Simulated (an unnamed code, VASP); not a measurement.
**Te in VASP and in the unnamed code**

```xyz
2
Lattice="0.0000 3.3901 3.3901 3.3901 0.0000 3.3901 3.3901 3.3901 0.0000" Properties=species:S:1:pos:R:3 pbc="T T T"
Te   -0.8475   -0.8475   -0.8475
Te    0.8475    0.8475    0.8475
```

Change from the starting cell: volume scaled by 0.84, PAW files.

Alike in both runs: task single point; functional PBE; k mesh 10 × 10 × 10; occupations fermi-dirac, width 0.1 eV; no spin polarisation.

|  | VASP | unnamed code |
| --- | --- | --- |
| version | VASP 6.6.1 | unnamed code |
| potentials or method | VASP PAW PBE potentials, release 64 (Te) | PAW with the unnamed code's default frozen-core files, scalar-relativistic |
| plane-wave cutoff (eV) | 520 | 420 |
| valence electrons in the cell | 12 | 32 |

```csv
,VASP,unnamed code,unnamed code less VASP
pressure (GPa),6.7,6.7,0.00
```

With one functional, cell and mesh, what is left measures potentials, basis and numerics. VASP's potentials hold 12 valence electrons a cell and the unnamed code's 32, so a difference there can come from the potentials and not from the codes.

Spin-orbit coupling is off throughout.

Time and hardware:

|  | VASP | unnamed code |
| --- | --- | --- |
| wall time | not given | 2.5 s |
| run on | 1 core | 1 thread |
| processor | Intel Xeon Platinum 8259CL (Skylake/Cascade Lake) | Intel Xeon 6975P-C (Granite Rapids) |
| launch command | `mpirun -np 1 vasp_std > vasp.out` | `dft run input.yaml --threads 1 --pin off --max-ram 2048MiB --backend cpu --events-out ev --progress --plain --runs-dir out` |

Each time is that of a single run on a shared host, so it is rough. A run may also have computed things that aren't shown. The unnamed code was a development build. These times show the scale of the cost.
